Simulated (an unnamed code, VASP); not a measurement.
B3Cl2 in VASP and in the unnamed code

```xyz
5
Lattice="1.5886 -2.8140 0.0000 1.5886 2.8140 0.0000 0.0000 0.0000 9.6470" Properties=species:S:1:pos:R:3 pbc="T T T"
B     0.7943   -1.4070    0.0000
B     0.7943    1.4070    0.0000
B     1.5886    0.0000    4.8235
Cl    1.5886    0.0000    6.4880
Cl    1.5886    0.0000    3.1590
```

Alike in both runs: functional PBE; k mesh 14 × 14 × 4; occupations gaussian, width 0.1 eV; no spin polarisation.

The unnamed code relaxed the structure, and its values are those at the end. VASP's run is a single point on that final structure, the one shown.

|  | VASP | unnamed code |
| --- | --- | --- |
| version | VASP 6.6.1 | unnamed code |
| potentials or method | VASP PAW PBE potentials, release 64 (B, Cl) | scalar-relativistic, plane waves, PAW |
| plane-wave cutoff (eV) | 520 | 420 |
| valence electrons in the cell | 23 | 23 |

```csv
,VASP,unnamed code,unnamed code less VASP
gap on the k mesh at the Fermi level (eV),none,none,-
pressure (GPa),-0.3,0.0,+0.27
rms of the force components (eV/Å),0.036,0.001,-0.0350
```

A gap of «none» marks a metal or a gap that the smearing closes.

How long it took:

- unnamed code: 103 s of wall time on 1 thread of an Intel Xeon at 2.7 GHz, started by `dft run input.yaml --threads 1 --pin off --max-ram 2560MiB --backend cpu --events-out ev --progress --plain --runs-dir out`.

Each time is that of a single run on a shared host, so it is rough. The unnamed code's time covers its whole relaxation, of 6 steps. The unnamed code was a development build. These times show the scale of the cost.
